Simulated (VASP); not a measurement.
**WS2: single point with PBEsol+D3(BJ)**

The system is WS2, a slab with vacuum.

```
CELL_PARAMETERS angstrom
3.12037 0.00000 0.00000
-1.56018 2.70232 0.00000
0.00000 0.00000 24.46000
ATOMIC_POSITIONS crystal
S 0.66667 0.33333 0.56863
S 0.66667 0.33333 0.69719
W 0.33333 0.66667 0.63286
```

```
Program                : VASP 6.6.1
Task                   : single point
Functional             : PBEsol
Dispersion             : D3(BJ)
Potentials or basis    : VASP PAW PBE potentials, release 64 (S, W_sv)
Cutoff                 : 400 eV
k mesh                 : 12 × 12 × 1
Occupations            : gaussian, width 0.04 eV
Spin                   : no spin polarisation
Dipole correction      : yes
Further INCAR settings : ALGO = Normal; EDIFF = 1e-06; NBANDS = 20; NELMDL = -8
```

```json
{
  "Largest force": "0.075 eV/Å",
  "Band gap on the k mesh": "1.99 eV (least direct gap 2.05 eV)",
  "Dispersion energy per atom": "-0.253 eV"
}
```

Forces in eV/Å, atoms in the order of the input:
```
S    0.000  0.000 -0.075
S    0.000  0.000  0.029
W    0.000  0.000  0.046
```

Levels at points of the mesh, in eV from the valence-band top:
| k point | band 10 | band 11 | band 12 | band 13 | band 14 | band 15 | band 16 | band 17 |
| --- | --- | --- | --- | --- | --- | --- | --- | --- |
| (0.00, 0.00, 0.00) | -2.29 | -1.51 | -1.51 | -0.23 | 3.06 | 3.06 | 3.21 | 3.21 |
| (0.50, 0.00, 0.00) | -3.44 | -2.27 | -1.13 | -0.99 | 3.13 | 3.49 | 4.10 | 4.91 |

Wall time 2.4 min on 1 thread of AMD EPYC 7R13 (shared host), peak memory 0.26 GiB.

Caveat: the PAW data sets were made with another functional, which shifts forces and pressure a little; spin-orbit coupling is left out, which moves the levels of the heavy elements.
